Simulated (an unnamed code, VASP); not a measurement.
# One calculation of Zn2Se, two programs

```
Zn Se
1.0
     0.00000    3.13938    3.13938
     3.13938    0.00000    3.13938
     3.13938    3.13938    0.00000
Zn Se
2 1
Cartesian
  4.7091 4.7091 4.7091
  3.1394 3.1394 3.1394
  0.0000 0.0000 0.0000
```

Alike in both runs: task relaxation of cell and atoms; functional PBE; k mesh 8 × 8 × 8; occupations gaussian, width 0.02 eV; no spin polarisation.

|  | VASP | unnamed code |
| --- | --- | --- |
| version | VASP 6.6.1 | unnamed code |
| potentials or method | VASP PAW PBE potentials, release 64 (Zn, Se), cutoff 600 eV | scalar-relativistic, plane waves, PAW |
| valence electrons in the cell | 30 | 40 |

The unnamed code gave:

- gap on the k mesh at the Fermi level, each at its own relaxed structure (eV): 0.57
- relaxed volume (Å³/atom): 20.73
- relaxed cell length with the largest relative difference (Å): 4.447

Problem. Estimate VASP's values.

Solution. gap on the k mesh at the Fermi level, each at its own relaxed structure (eV): 0.58; relaxed volume (Å³/atom): 20.78; relaxed cell length with the largest relative difference (Å): 4.451.

VASP's potentials hold 30 valence electrons a cell and the unnamed code's 40, so a difference there can come from the potentials and not from the codes.
